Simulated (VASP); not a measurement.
Crystal: CsCl.

```xyz
2
Lattice="0.0000 3.9056 3.9896 3.9056 0.0000 3.9896 3.9056 3.9056 0.0000" Properties=species:S:1:pos:R:3 pbc="T T T"
Cs    0.0000    0.0000    0.0000
Cl    1.9528    1.9528    1.9948
```

This cell differs from its parent crystal: uniaxial z strain +2.1%.

Base run:

| Property | Result |
| --- | --- |
| Program | VASP 6.6.1 |
| Functional | PBE |
| Potentials or basis | VASP PAW PBE potentials, release 64 (Cs_sv, Cl) |
| Cutoff | 500 eV |
| k mesh | 6 × 6 × 6 |
| Occupations | fermi-dirac, width 0.02 eV |
| Spin | no spin polarisation |

Its results: band gap on the k mesh 4.30 eV (least direct gap 4.51 eV); pressure -0.1 GPa.

The run is repeated on the same cell with these changes: functional from PBE to r2SCAN; cutoff from 500 eV to 550 eV; occupations from fermi-dirac, width 0.02 eV to gaussian, width 0.01 eV. What comes out?

Band gap on the k mesh 4.90 eV (least direct gap 5.11 eV); pressure -0.2 GPa.

Caveats: spin-orbit coupling is left out, which moves the levels of the heavy elements; the PAW data sets were made with another functional, which shifts forces and pressure a little (at least some runs).

A k mesh can miss the band edges.

Wall times with 2 atoms in the input: PBE single point, 2.2 min; r2SCAN single point, 12 min. They ran on one MPI rank of AMD EPYC 7R13. Launch command: `mpirun -np 1 vasp_std > vasp.out`. The times give a sense of scale, and aren't a controlled comparison. The hosts were shared, so the times are rough.
